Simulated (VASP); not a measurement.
# Ge (Fm-3m) in VASP: electric field gradients with PBE

Aim: the electric field gradients of Ge with PBE.

All numbers are computed with VASP 6.6.1; they aren't measurements. Logs are shortened: lines on timing, memory, paths and dates and some standing lists are left out, and cuts for length are marked.

## 1. The cell of the first run

The structure is cubic, space group Fm-3m (No. 225). The conventional cell has a = 4.321 Å, b = 4.321 Å, c = 4.321 Å, α = 90.00°, β = 90.00°, γ = 90.00°. Within 4.0 Å of Ge (site symmetry m-3m) lie 12 Ge at 3.06 Å.

This isn't the form of Ge at room conditions, which is diamond.

## 2. Electric field gradients, PBE, non-collinear spin, zero start, spin-orbit coupling

Contents of INCAR:

```
  PREC = Accurate
  ENCUT = 520
  EDIFF = 1E-8
  ISMEAR = -1
  SIGMA = 0.08
  LREAL = F
  LASPH = T
  NELM = 150
  ALGO = Normal
  ISIF = 2
  LWAVE = F
  LCHARG = F
  MAGMOM = 0 0 0
  LORBIT = 11
  LSORBIT = T
  GGA_COMPAT = F
  LORBMOM = T
  GGA = PE
  LEFG = T
  NBANDS = 25
```

Contents of KPOINTS:

```
regular mesh
0
Gamma
  16 16 16
```

Contents of POSCAR:

```
Ge
1.0
    0.0000000000      2.1605055718      2.1605055718
    2.1605055718      0.0000000000      2.1605055718
    2.1605055718      2.1605055718      0.0000000000
Ge
1
Direct
    0.0000000000      0.0000000000      0.0000000000
```

Potentials or basis: VASP PAW PBE potentials, release 64 (Ge_d).

Run with:

```sh
cat potpaw_PBE.64/Ge_d/POTCAR > POTCAR
mpirun -np 1 vasp_ncl > vasp.out
```

OUTCAR:

```text
PREC = Accurate
   ENCUT = 520
   EDIFF = 1E-8
   ISMEAR = -1
   LREAL = F
   LASPH = T
   NELM = 150
   ISIF = 2
   LORBIT = 11
   LSORBIT = T
   GGA = PE

 ion  position               nearest neighbor table
   1  0.000  0.000  0.000-

  LATTYP: Found a face centered cubic cell.
 ALAT       =     4.3210111436

  Lattice vectors:

 A1 = (   0.0000000000,   2.1605055718,   2.1605055718)
 A2 = (   2.1605055718,   0.0000000000,   2.1605055718)
 A3 = (   2.1605055718,   2.1605055718,   0.0000000000)

Analysis of symmetry for initial positions (statically):
=====================================================================
 Subroutine PRICEL returns:
 Original cell was already a primitive cell.

 Routine SETGRP: Setting up the symmetry group for a
 face centered cubic supercell.

 Subroutine GETGRP returns: Found 48 space group operations
 (whereof 48 operations were pure point group operations)
 out of a pool of 48 trial point group operations.

The static configuration has the point symmetry O_h .

Analysis of symmetry for dynamics (positions and initial velocities):
=====================================================================
 Subroutine PRICEL returns:
 Original cell was already a primitive cell.

 Routine SETGRP: Setting up the symmetry group for a
 face centered cubic supercell.

 Subroutine GETGRP returns: Found 48 space group operations
 (whereof 48 operations were pure point group operations)
 out of a pool of 48 trial point group operations.

The dynamic configuration has the point symmetry O_h .

Analysis of structural, dynamic, and magnetic symmetry:
=====================================================================
 Subroutine PRICEL returns:
 Original cell was already a primitive cell.

 Routine SETGRP: Setting up the symmetry group for a
 face centered cubic supercell.

 Subroutine GETGRP returns: Found 48 space group operations
 (whereof 48 operations were pure point group operations)
 out of a pool of 48 trial point group operations.

The overall configuration has the point symmetry O_h .

 Subroutine INISYM returns: Found 48 space group operations
 (whereof 48 operations are pure point group operations),
 and found     1 'primitive' translations

----------------------------------------------------------------------------------------

                                     Primitive cell

  volume of cell :      20.1695

  direct lattice vectors                    reciprocal lattice vectors
     0.000000000  2.160505572  2.160505572    -0.231427313  0.231427313  0.231427313
     2.160505572  0.000000000  2.160505572     0.231427313 -0.231427313  0.231427313
     2.160505572  2.160505572  0.000000000     0.231427313  0.231427313 -0.231427313

  length of vectors
     3.055416281  3.055416281  3.055416281     0.400843865  0.400843865  0.400843865

  position of ions in fractional coordinates (direct lattice)
     0.000000000  0.000000000  0.000000000

  ion indices of the primitive-cell ions
   primitive index   ion index
                 1           1

----------------------------------------------------------------------------------------

 KPOINTS: regular mesh

Automatic generation of k-mesh.
 Grid dimensions read from file:
 generate k-points for:   16   16   16

 Generating k-lattice:

  Cartesian coordinates                     Fractional coordinates (reciprocal lattice)
    -0.014464207  0.014464207  0.014464207     0.062500000  0.000000000  0.000000000
     0.014464207 -0.014464207  0.014464207     0.000000000  0.062500000  0.000000000
     0.014464207  0.014464207 -0.014464207     0.000000000  0.000000000  0.062500000

  Length of vectors
     0.025052742  0.025052742  0.025052742

  Shift w.r.t. Gamma in fractional coordinates (k-lattice)
     0.000000000  0.000000000  0.000000000

 Subroutine IBZKPT returns following result:
 ===========================================

 Found    145 irreducible k-points:

 Following reciprocal coordinates:
            Coordinates               Weight
  0.000000  0.000000  0.000000      1.000000
  0.062500  0.000000  0.000000      8.000000
  0.125000  0.000000  0.000000      8.000000
  0.187500  0.000000  0.000000      8.000000
  0.250000  0.000000  0.000000      8.000000
  0.312500  0.000000  0.000000      8.000000
[... 16 lines left out ...]
 -0.125000  0.062500  0.000000     24.000000
 -0.062500  0.062500  0.000000     12.000000
 [... further k-points ...]
   k-points           NKPTS =    145   k-points in BZ     NKDIM =    145   number of bands    NBANDS=     25
   number of dos      NEDOS =    301   number of ions     NIONS =      1
   total plane-waves  NPLWV =  13824
   dimension x,y,z NGX =    24 NGY =   24 NGZ =   24
   dimension x,y,z NGXF=    48 NGYF=   48 NGZF=   48
   ions per type =               1
   NGX,Y,Z   is equivalent  to a cutoff of  13.06, 13.06, 13.06 a.u.
   NGXF,Y,Z  is equivalent  to a cutoff of  26.12, 26.12, 26.12 a.u.
 SYSTEM =  unknown system
   PREC   = accura    normal or accurate (medium, high low for compatibility)
   ISTART =      0    job   : 0-new  1-cont  2-samecut
   ICHARG =      2    charge: 1-file 2-atom 10-const
   ISPIN  =      1    spin polarized calculation?
   LNONCOLLINEAR =      T non collinear calculations
   LSORBIT =      T    spin-orbit coupling
   LASPH  =      T    aspherical Exc in radial PAW
   ENCUT  =  520.0 eV  38.22 Ry    6.18 a.u.   5.68  5.68  5.68*2*pi/ulx,y,z
   NELM   =    150;   NELMIN=  2; NELMDL= -5     # of ELM steps
   EDIFF  = 0.1E-07   stopping-criterion for ELM
   LREAL  =      F    real-space projection
   EDIFFG = 0.1E-06   stopping-criterion for IOM
   NSW    =      0    number of steps for IOM
   IBRION =     -1    ionic relax: 0-MD 1-quasi-New 2-CG
   NFREE  =      0    steps in history (QN), initial steepest desc. (CG)
   ISIF   =      2    stress and relaxation
   ISYM   =      2    0-nonsym 1-usesym 2-fastsym
   POTIM  = 0.5000    time-step for ionic-motion
   TEBEG  =    0.0;   TEEND  =   0.0 temperature during run
   PSTRESS=    0.0 pullay stress
   NELECT =      14.0000    total number of electrons
   NUPDOWN=      -1.0000    fix difference up-down
   EMIN   =  10.00;   EMAX   =-10.00  energy-range for DOS
   EFERMI =   0.00;   METHOD = LEGACY
   ISMEAR =    -1;   SIGMA  =   0.08  broadening in eV -4-tet -1-fermi 0-gaus
   EFERMI_NEDOS =   21; number of points for ismear=-14 and -15
   IALGO  =     38    algorithm
   IMIX   =      4    mixing-type and parameters
     AMIX     =   0.40;   BMIX     =  1.00
     AMIX_MAG =   1.60;   BMIX_MAG =  1.00
  volume/ion in A,a.u.               =      20.17       136.11
  Fermi-wavevector in a.u.,A,eV,Ry     =   1.449502  2.739161 28.586599  2.101056
  Thomas-Fermi vector in A             =   2.567221
   LORBIT       =     11    0 simple, 1 ext, 2 COOP (PROOUT), +10 PAW based schemes
   GGA     = PE    functional components
   LHFCALC =     F    Hartree Fock is set to
   AEXX    =    0.0000 exact exchange contribution
   IVDW    =     0    specifies the selected vdW correction
   LEPSILON=     F    determine dielectric tensor
   LRPA    =     F    only Hartree local field effects (RPA)
  energy-cutoff  :      520.00
  volume of cell :       20.17
 maximum number of plane-waves:      1120
   NGX = 11   NGY = 11   NGZ = 11

 number of electron      14.0000000 magnetization       0.0000000      0.0000000      0.0000000

 number of electron      14.0000007 magnetization       0.0000000      0.0000000     -0.0000000

 number of electron      14.0000007 magnetization      -0.0000000     -0.0000000      0.0000000

 Free energy of the ion-electron system (eV)
  ---------------------------------------------------
  ext. energy  EPLUGINS =         0.00000000
  ---------------------------------------------------
  free energy    TOTEN  =        -4.19804436 eV

  energy without entropy =       -4.18705403  energy(sigma->0) =       -4.19254919

 E-fermi :   6.1846     XC(G=0): -10.9662

 val. band max:        6.1613218102   @ k =  -0.3750   0.2500   0.0000
 cond. band min:       6.2014327365   @ k =  -0.3125   0.3125   0.1250
 fundamental gap:      0.0401109263
 Fermi energy:         6.1846322157

 k-point     1 :       0.0000    0.0000    0.0000
  band No.  band energies     occupation
      1     -18.9445      1.00000
      2     -18.9445      1.00000
      3     -18.9445      1.00000
      4     -18.9445      1.00000
      5     -18.3774      1.00000
      6     -18.3774      1.00000
[... 17 lines left out ...]
     24      19.7651      0.00000
     25      20.9042      0.00000
[... 621 lines left out ...]
      3     -18.9417      1.00000
      4     -18.9417      1.00000
      5     -18.3743      1.00000
      6     -18.3743      1.00000
[... 17 lines left out ...]
     24      20.6159      0.00000
     25      22.7460      0.00000

 [... further k-points ...]
[... 5 lines left out ...]
  --------------------------------------------------------------------------------------
  -------------------------------------------------------------------------------------
  Total       -0.2264335     -0.2264335     -0.2264335     -0.0000000      0.0000000     -0.0000000
  in kB      -17.9868490    -17.9868490    -17.9868490     -0.0000000      0.0000000     -0.0000000
  external PRESSURE =     -17.9868490 kB  Pullay stress =       0.0000000 kB

 VOLUME and BASIS-vectors are now :
 -----------------------------------------------------------------------------
  energy-cutoff  :      520.00
  volume of cell :       20.17
      direct lattice vectors                 reciprocal lattice vectors
     0.000000000  2.160505572  2.160505572    -0.231427313  0.231427313  0.231427313
     2.160505572  0.000000000  2.160505572     0.231427313 -0.231427313  0.231427313
     2.160505572  2.160505572  0.000000000     0.231427313  0.231427313 -0.231427313

 POSITION                                       TOTAL-FORCE (eV/Angst)
 -----------------------------------------------------------------------------------
      0.00000      0.00000      0.00000        -0.000000      0.000000     -0.000000
 -----------------------------------------------------------------------------------
    total drift:                               -0.000000      0.000000     -0.000000

  FREE ENERGIE OF THE ION-ELECTRON SYSTEM (eV)
  ---------------------------------------------------
  free  energy   TOTEN  =        -4.1980443614 eV

  energy  without entropy=       -4.1870540284  energy(sigma->0) =       -4.19254919

 Electric field gradients (V/A^2)
---------------------------------------------------------------------
 ion       V_xx      V_yy      V_zz      V_xy      V_xz      V_yz
---------------------------------------------------------------------
   1       0.000     0.000    -0.000    -0.003    -0.003    -0.003
---------------------------------------------------------------------

 Electric field gradients after diagonalization (V/A^2)
 (convention: |V_zz| > |V_xx| > |V_yy|)
----------------------------------------------------------------------
 ion       V_xx      V_yy      V_zz     asymmetry (V_yy - V_xx)/ V_zz
----------------------------------------------------------------------
   1       0.003     0.003    -0.006       0.000
----------------------------------------------------------------------

           NMR quadrupolar parameters

 Cq : quadrupolar parameter    Cq=e*Q*V_zz/h
 eta: asymmetry parameters     (V_yy - V_xx)/ V_zz
 Q  : nuclear electric quadrupole moment in mb (millibarn)
----------------------------------------------------------------------
 ion       Cq(MHz)       eta       Q (mb)
----------------------------------------------------------------------
   1      -0.000       0.000       1.000
----------------------------------------------------------------------

 orbital moment (x)

 # of ion     p       d       tot
 ----------------------------------------
  1         0.000  -0.000  -0.000
 ----------------------------------------
            0.000  -0.000  -0.000

 orbital moment (y)

 # of ion     p       d       tot
 ----------------------------------------
  1         0.000  -0.000  -0.000
 ----------------------------------------
            0.000  -0.000  -0.000

 orbital moment (z)

 # of ion     p       d       tot
 ----------------------------------------
  1         0.000   0.000   0.000
 ----------------------------------------
            0.000   0.000   0.000

 Spin-Orbit-Coupling matrix elements

 Ion:    1  E_soc:     -0.0174096
 l=   1
     0.0000000    -0.0019726    -0.0019726
    -0.0019726     0.0000000    -0.0019726
    -0.0019726    -0.0019726     0.0000000
 l=   2
     0.0000000    -0.0001866     0.0000000    -0.0001866    -0.0007424
    -0.0001866     0.0000000    -0.0005568    -0.0001866    -0.0001856
     0.0000000    -0.0005568     0.0000000    -0.0005568     0.0000000
    -0.0001866    -0.0001866    -0.0005568     0.0000000    -0.0001856
    -0.0007424    -0.0001856     0.0000000    -0.0001856     0.0000000
 l=   3
     0.0000000     0.0000000     0.0000000     0.0000000     0.0000000     0.0000000     0.0000000
     0.0000000     0.0000000     0.0000000     0.0000000     0.0000000     0.0000000     0.0000000
     0.0000000     0.0000000     0.0000000     0.0000000     0.0000000     0.0000000     0.0000000
     0.0000000     0.0000000     0.0000000     0.0000000     0.0000000     0.0000000     0.0000000
     0.0000000     0.0000000     0.0000000     0.0000000     0.0000000     0.0000000     0.0000000
     0.0000000     0.0000000     0.0000000     0.0000000     0.0000000     0.0000000     0.0000000
     0.0000000     0.0000000     0.0000000     0.0000000     0.0000000     0.0000000     0.0000000

 total charge

# of ion       s       p       d       tot
------------------------------------------
    1        1.283   0.849  10.010  12.142

 magnetization (x)

# of ion       s       p       d       tot
------------------------------------------
    1        0.000   0.000   0.000   0.000

 magnetization (y)

# of ion       s       p       d       tot
------------------------------------------
    1        0.000   0.000   0.000   0.000

 magnetization (z)

# of ion       s       p       d       tot
------------------------------------------
    1        0.000   0.000   0.000   0.000
```

Run time: 73 s. Hardware: 1 thread of AMD EPYC 9R45 (Zen 5), shared host; peak memory 0.23 GiB.

Results:

| Quantity | Value |
| --- | --- |
| Free energy | -4.1980 eV |
| Pressure | -1.8 GPa |
| Net moment | 0.00 μB per cell |
| Largest electric field gradient by atom | under 0.05 V/Å² on every atom |
| Valence electrons inside the program's atomic spheres | Ge 12.14 |

Moments on the atoms (μB; x, y, z):
```
Ge  0.00 0.00 0.00
```
